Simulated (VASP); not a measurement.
Write the native input for VASP 6.6.1 that does the following.

| Property | Result |
| --- | --- |
| Task | single point |
| Functional | PBE |
| Dispersion | D3(BJ) |
| Potentials or basis | VASP PAW PBE potentials, release 64 (In_d, Sb) |
| Cutoff | 400 eV |
| k mesh | 12 × 12 × 1 |
| Occupations | gaussian, width 0.1 eV |
| Spin | no spin polarisation |
| Dipole correction | yes |
| Further INCAR settings | ALGO = Normal; EDIFF = 1e-06; NBANDS = 16; NELMDL = -8 |

The structure of InSb lies in POSCAR:

```
InSb
1.0
    4.6449375174      0.0000000000      0.0000000000
   -2.3224687587      4.0226338891      0.0000000000
    0.0000000000      0.0000000000     28.0000000000
In Sb
1 1
Direct
    0.3333333333      0.6666666667      0.5138337355
    0.6666666667      0.3333333333      0.4861662645
```

The input as run:

INCAR

```
SYSTEM = InSb
ALGO     = Normal         ! electronic algorithm
DIPOL    = 0.5 0.5 0.500
EDIFF    = 1E-6           ! SCF threshold, eV
ENCUT    = 400            ! plane-wave cutoff, eV
GGA      = PE             ! functional
GGA_COMPAT= .False.      
IDIPOL   = 3            
ISIF     = 2              ! what is computed and relaxed
ISMEAR   = 0              ! smearing method
IVDW     = 12             ! dispersion correction
LASPH    = .True.         ! aspherical terms in the spheres
LCHARG   = .False.        ! write CHGCAR
LDIPOL   = .True.       
LREAL    = .False.        ! projectors in reciprocal space
LWAVE    = .False.        ! write WAVECAR
NBANDS   = 16             ! bands
NELM     = 120            ! most SCF steps
NELMDL   = -8           
PREC     = Accurate       ! precision mode
SIGMA    = 0.1            ! smearing width, eV
```

KPOINTS

```
k-points
0
Gamma
  12 12 1
  0 0 0
```

Potentials or basis: VASP PAW PBE potentials, release 64 (In_d, Sb).

The run is started by

```bash
$ cat potpaw_PBE.64/In_d/POTCAR potpaw_PBE.64/Sb/POTCAR > POTCAR
$ mpirun -np 1 vasp_std > vasp.out
```

Results of the run:

The largest force is 0.005 eV/Å. The band gap on the k mesh is 0.75 eV. The dispersion energy per atom is -0.141 eV.

Caveat: semilocal functionals underestimate gaps, and a narrow one can read as zero; spin-orbit coupling is left out, which moves the levels of the heavy elements.

Wall time 3.8 min on 1 thread of AMD EPYC (Zen 3) (shared host), peak memory 0.42 GiB.
